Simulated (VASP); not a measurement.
Set up this calculation in VASP 6.6.1, as the native input.

- Task: single point
- Functional: PBE
- Dispersion: D3(BJ)
- Potentials or basis: VASP PAW PBE potentials, release 64 (Se, In_d)
- Cutoff: 400 eV
- k mesh: 9 × 9 × 1
- Occupations: gaussian, width 0.04 eV
- Spin: no spin polarisation
- Dipole correction: yes
- Further INCAR settings: ALGO = Normal; EDIFF = 1e-06; NBANDS = 30; NELMDL = -8

The structure of In2Se3 lies in POSCAR:

```
In2Se3
1.0
    4.0442888148      0.0000000000      0.0000000000
   -2.0221444074      3.5024568539      0.0000000000
    0.0000000000      0.0000000000     27.6368396664
Se In
3 2
Direct
    0.6666666667      0.0000000000      0.4909527770
    0.0000000000      0.6666666667      0.6302491680
    0.6666666667      0.0000000000      0.7393412922
    0.0000000000      0.6666666667      0.5385170470
    0.3333333333      0.3333333333      0.6909783651
```

These files were run (other wordings do the same):

INCAR

```
SYSTEM = In2Se3
  PREC = Accurate
  ENCUT = 400
  EDIFF = 1E-6
  ISMEAR = 0
  SIGMA = 0.04
  LREAL = .False.
  LASPH = .True.
  NELM = 120
  ALGO = Normal
  ISIF = 2
  LWAVE = .False.
  LCHARG = .True.
  LDIPOL = .True.
  IDIPOL = 3
  DIPOL = 0.5 0.5 0.618
  GGA = PE
  IVDW = 12
  LELF = .True.
  LVHAR = .True.
  LVACPOTAV = .True.
  NBANDS = 30
  GGA_COMPAT = .False.
  NELMDL = -8
```

KPOINTS

```
regular mesh
0
Gamma
  9 9 1
  0 0 0
```

Potentials or basis: VASP PAW PBE potentials, release 64 (Se, In_d).

Run with:

```sh
$ cat potpaw_PBE.64/Se/POTCAR potpaw_PBE.64/In_d/POTCAR > POTCAR
$ mpirun -np 1 vasp_std > vasp.out
```

Results of the run:

```json
{"Largest force": "0.305 eV/Å", "Band gap on the k mesh": "0.90 eV (least direct gap 0.97 eV)", "Dispersion energy per atom": "-0.252 eV"}
```

Caveat: spin-orbit coupling is left out, which moves the levels of the heavy elements.

It took 6.4 min on 1 thread of Intel Xeon 8481C (shared host), peak memory 0.41 GiB.
